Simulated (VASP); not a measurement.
# LaPRuO (P4/nmm) in VASP: single point with r2SCAN

Aim: the single point of LaPRuO with r2SCAN.

Everything below comes from runs of VASP 6.6.1. Logs are shortened: lines on timing, memory, paths and dates and some standing lists are left out, and cuts for length are marked.

## Step 1: The cell of the first run

It takes space group P4/nmm (No. 129, tetragonal). The conventional cell has a = 4.061 Å, b = 4.061 Å, c = 8.613 Å, α = 90.00°, β = 90.00°, γ = 90.00°. Within 3.1 Å of La (site symmetry 4mm) lie 4 O at 2.38 Å. P (site symmetry 4mm) has 4 Ru at 2.33 Å within 3.1 Å. Ru (site symmetry -4m2) has 4 P at 2.33 Å and 4 Ru at 2.87 Å within 3.1 Å. Within 3.1 Å of O (site symmetry -4m2) lie 4 La at 2.38 Å and 4 O at 2.87 Å.

## Step 2: Single point, r2SCAN (17.76 Å³/atom)

Input file POSCAR:

```
LaPRuO
1.0
    4.0614446938      0.0000000000      0.0000000000
    0.0000000000      4.0614446938      0.0000000000
    0.0000000000      0.0000000000      8.6133697778
La P Ru O
2 2 2 2
Direct
    0.0000000000      0.5000000000      0.8563878594
    0.5000000000      0.0000000000      0.1436121406
    0.5000000000      0.0000000000      0.6325258251
    0.0000000000      0.5000000000      0.3674741749
    0.0000000000      0.0000000000      0.5000000000
    0.5000000000      0.5000000000      0.5000000000
    0.5000000000      0.5000000000      0.0000000000
    0.0000000000      0.0000000000      0.0000000000
```

Input file INCAR.step1:

```
SYSTEM = LaPRuO
PREC = Accurate
ENCUT = 520
ISMEAR = 0
SIGMA = 0.05
LREAL = .FALSE.
LASPH = .TRUE.
NELM = 80
NBANDS = 46
GGA = PE
ALGO = Normal
EDIFF = 1E-4
LWAVE = .TRUE.
LCHARG = .FALSE.
```

Input file INCAR.step2:

```
SYSTEM = LaPRuO
PREC = Accurate
ENCUT = 520
EDIFF = 1E-6
ISMEAR = 0
SIGMA = 0.05
LREAL = .FALSE.
LASPH = .TRUE.
NELM = 80
ALGO = Normal
ISIF = 2
LWAVE = .FALSE.
LCHARG = .FALSE.
METAGGA = R2SCAN
LMIXTAU = .TRUE.
NBANDS = 46
ISTART = 1
```

Input file KPOINTS:

```
regular mesh
0
G
  8 8 4
  0 0 0
```

Potentials or basis: VASP PAW PBE potentials, release 64 (La, P, Ru_pv, O).

Run with:

```bash
$ cat potpaw_PBE.64/La/POTCAR potpaw_PBE.64/P/POTCAR potpaw_PBE.64/Ru_pv/POTCAR potpaw_PBE.64/O/POTCAR > POTCAR
$ cp INCAR.step1 INCAR
$ mpirun -np 1 vasp_std > vasp.out
$ cp INCAR.step2 INCAR
$ mpirun -np 1 vasp_std > vasp.out
```

OUTCAR:

```text
SYSTEM = LaPRuO
   PREC = Accurate
   ENCUT = 520
   EDIFF = 1E-6
   ISMEAR = 0
   LREAL = .FALSE.
   LASPH = .TRUE.
   NELM = 80
   ISIF = 2
   METAGGA = R2SCAN
   ISTART = 1

 ion  position               nearest neighbor table
   1  0.000  0.500  0.856-   7 2.38   8 2.38   8 2.38   7 2.38
   2  0.500  0.000  0.144-   7 2.38   8 2.38   7 2.38   8 2.38
   3  0.500  0.000  0.633-   5 2.33   6 2.33   6 2.33   5 2.33
   4  0.000  0.500  0.367-   5 2.33   6 2.33   5 2.33   6 2.33
   5  0.000  0.000  0.500-   3 2.33   4 2.33   4 2.33   3 2.33   6 2.87   6 2.87   6 2.87   6 2.87

   6  0.500  0.500  0.500-   3 2.33   4 2.33   3 2.33   4 2.33   5 2.87   5 2.87   5 2.87   5 2.87

   7  0.500  0.500  0.000-   1 2.38   2 2.38   2 2.38   1 2.38
   8  0.000  0.000  0.000-   1 2.38   2 2.38   1 2.38   2 2.38

  LATTYP: Found a simple tetragonal cell.
 ALAT       =     4.0614446938
 C/A-ratio  =     2.1207650054

  Lattice vectors:

 A1 = (   4.0614446938,   0.0000000000,   0.0000000000)
 A2 = (   0.0000000000,   4.0614446938,   0.0000000000)
 A3 = (   0.0000000000,   0.0000000000,   8.6133697778)

Analysis of symmetry for initial positions (statically):
=====================================================================
 Subroutine PRICEL returns:
 Original cell was already a primitive cell.

 Routine SETGRP: Setting up the symmetry group for a
 simple tetragonal supercell.

 Subroutine GETGRP returns: Found 16 space group operations
 (whereof  8 operations were pure point group operations)
 out of a pool of 16 trial point group operations.

The static configuration has the point symmetry D_2d.
 The point group associated with its full space group is D_4h.

Analysis of symmetry for dynamics (positions and initial velocities):
=====================================================================
 Subroutine PRICEL returns:
 Original cell was already a primitive cell.

 Routine SETGRP: Setting up the symmetry group for a
 simple tetragonal supercell.

 Subroutine GETGRP returns: Found 16 space group operations
 (whereof  8 operations were pure point group operations)
 out of a pool of 16 trial point group operations.

The dynamic configuration has the point symmetry D_2d.
 The point group associated with its full space group is D_4h.

 Subroutine INISYM returns: Found 16 space group operations
[... 111 lines left out ...]
   EDIFFG = 0.1E-04   stopping-criterion for IOM
   NSW    =      0    number of steps for IOM
   IBRION =     -1    ionic relax: 0-MD 1-quasi-New 2-CG
   NFREE  =      0    steps in history (QN), initial steepest desc. (CG)
   ISIF   =      2    stress and relaxation
   ISYM   =      2    0-nonsym 1-usesym 2-fastsym
   POTIM  = 0.5000    time-step for ionic-motion
   TEBEG  =    0.0;   TEEND  =   0.0 temperature during run
   PSTRESS=    0.0 pullay stress
   NELECT =      72.0000    total number of electrons
   NUPDOWN=      -1.0000    fix difference up-down
   EMIN   =  10.00;   EMAX   =-10.00  energy-range for DOS
   EFERMI =   0.00;   METHOD = LEGACY
   ISMEAR =     0;   SIGMA  =   0.05  broadening in eV -4-tet -1-fermi 0-gaus
   EFERMI_NEDOS =   21; number of points for ismear=-14 and -15
   IALGO  =     38    algorithm
   IMIX   =      4    mixing-type and parameters
     AMIX     =   0.40;   BMIX     =  1.00
     AMIX_MAG =   1.60;   BMIX_MAG =  1.00
  volume/ion in A,a.u.               =      17.76       119.85
  Fermi-wavevector in a.u.,A,eV,Ry     =   1.305192  2.466454 23.177866  1.703525
  Thomas-Fermi vector in A             =   2.436077
   LORBIT       =      0    0 simple, 1 ext, 2 COOP (PROOUT), +10 PAW based schemes
   METAGGA = R2SCAN    functional components
   LHFCALC =     F    Hartree Fock is set to
   AEXX    =    0.0000 exact exchange contribution
   IVDW    =     0    specifies the selected vdW correction
   LEPSILON=     F    determine dielectric tensor
   LRPA    =     F    only Hartree local field effects (RPA)
 non-spin polarized calculation
 Gauss-broadening in eV      SIGMA  =   0.05
  energy-cutoff  :      520.00
  volume of cell :      142.08
 maximum number of plane-waves:      3849
   NGX = 15   NGY = 15   NGZ = 33

 number of electron      72.0000010 magnetization

 Free energy of the ion-electron system (eV)
  ---------------------------------------------------
  ext. energy  EPLUGINS =         0.00000000
  ---------------------------------------------------
  free energy    TOTEN  =      -158.39943335 eV

  energy without entropy =     -158.39647968  energy(sigma->0) =     -158.39795651

 E-fermi :   8.4966     XC(G=0): -11.5773

 val. band max:        8.4727278790   @ k =   0.1250   0.1250   0.2500
 cond. band min:       8.5003189226   @ k =   0.1250   0.1250   0.5000
 fundamental gap:      0.0275910435
 Fermi energy:         8.4965533577

 k-point     1 :       0.0000    0.0000    0.0000
  band No.  band energies     occupation
      1     -35.5115      2.00000
      2     -35.5115      2.00000
      3     -35.2110      2.00000
      4     -35.2110      2.00000
      5     -35.1039      2.00000
      6     -35.0254      2.00000
[... 1165 lines left out ...]
     45      11.8654      0.00000
     46      11.8682      0.00000

 [... further k-points ...]

------------------------ aborting loop because EDIFF is reached ----------------------------------------

  FORCE on cell =-STRESS in cart. coord.  units (eV):
  Direction    XX          YY          ZZ          XY          YZ          ZX
  --------------------------------------------------------------------------------------
  -------------------------------------------------------------------------------------
  Total       -2.0237578     -2.0237578     -2.0211292      0.0000000      0.0000000      0.0000000
  in kB      -22.8210142    -22.8210142    -22.7913726      0.0000000      0.0000000      0.0000000
  external PRESSURE =     -22.8111337 kB  Pullay stress =       0.0000000 kB

 VOLUME and BASIS-vectors are now :
 -----------------------------------------------------------------------------
  energy-cutoff  :      520.00
  volume of cell :      142.08
      direct lattice vectors                 reciprocal lattice vectors
     4.061444694  0.000000000  0.000000000     0.246217806  0.000000000  0.000000000
     0.000000000  4.061444694  0.000000000     0.000000000  0.246217806  0.000000000
     0.000000000  0.000000000  8.613369778     0.000000000  0.000000000  0.116098580

 POSITION                                       TOTAL-FORCE (eV/Angst)
 -----------------------------------------------------------------------------------
      0.00000      2.03072      7.37639        -0.000000      0.000000      0.028788
      2.03072      0.00000      1.23698         0.000000      0.000000     -0.028788
      2.03072      0.00000      5.44818         0.000000      0.000000      0.006344
      0.00000      2.03072      3.16519         0.000000      0.000000     -0.006344
      0.00000      0.00000      4.30668         0.000000      0.000000      0.000000
      2.03072      2.03072      4.30668         0.000000     -0.000000      0.000000
      2.03072      2.03072      0.00000        -0.000000      0.000000      0.000000
      0.00000      0.00000      0.00000         0.000000      0.000000      0.000000
 -----------------------------------------------------------------------------------
    total drift:                                0.000000      0.000000      0.000000

  FREE ENERGIE OF THE ION-ELECTRON SYSTEM (eV)
  ---------------------------------------------------
  free  energy   TOTEN  =      -158.3994333511 eV

  energy  without entropy=     -158.3964796773  energy(sigma->0) =     -158.39795651
```

OSZICAR.step1:

```text
N       E                     dE             d eps       ncg     rms          rms(c)
DAV:   1     0.922574991407E+03    0.92257E+03   -0.31268E+04  4584   0.229E+03
DAV:   2     0.137403393521E+03   -0.78517E+03   -0.74502E+03  4580   0.481E+02
DAV:   3    -0.382805442882E+02   -0.17568E+03   -0.16922E+03  6036   0.219E+02
DAV:   4    -0.689656804732E+02   -0.30685E+02   -0.29416E+02  7438   0.734E+01
DAV:   5    -0.721472398965E+02   -0.31816E+01   -0.30542E+01  7680   0.237E+01    0.261E+01
DAV:   6    -0.663296475268E+02    0.58176E+01   -0.74829E+01  6496   0.378E+01    0.106E+01
DAV:   7    -0.655669411522E+02    0.76271E+00   -0.16863E+01  7184   0.254E+01    0.878E+00
DAV:   8    -0.655342925019E+02    0.32649E-01   -0.23323E+00  6920   0.921E+00    0.321E+00
DAV:   9    -0.655024085558E+02    0.31884E-01   -0.33483E-01  7408   0.327E+00    0.640E-01
DAV:  10    -0.655074186167E+02   -0.50101E-02   -0.51103E-02  7112   0.114E+00    0.305E-01
DAV:  11    -0.655083242597E+02   -0.90564E-03   -0.90431E-03  7400   0.536E-01    0.108E-01
DAV:  12    -0.655086320441E+02   -0.30778E-03   -0.16977E-03  6400   0.219E-01    0.604E-02
DAV:  13    -0.655086306326E+02    0.14114E-05   -0.18147E-04  4016   0.114E-01
   1 F= -.65508631E+02 E0= -.65506693E+02  d E =-.387565E-02
```

Wall time 19 min (1 thread of Intel Xeon Platinum 8488C (Sapphire Rapids), shared host); peak memory 0.45 GiB.

What came out:

| Property | Result |
| --- | --- |
| Free energy | -158.3994 eV |
| Pressure | -2.3 GPa |
| Largest force | 0.029 eV/Å |
| Band gap on the k mesh | zero (bands 36 and 37 overlap by 1.10 eV) |

Forces on the atoms (eV/Å):
```
La   0.000  0.000  0.029
La   0.000  0.000 -0.029
P    0.000  0.000  0.006
P    0.000  0.000 -0.006
Ru   0.000  0.000  0.000
Ru   0.000  0.000  0.000
O    0.000  0.000  0.000
O    0.000  0.000  0.000
```

Caveat: the PAW data sets were made with another functional, which shifts forces and pressure a little; spin-orbit coupling is left out, which moves the levels of the heavy elements.
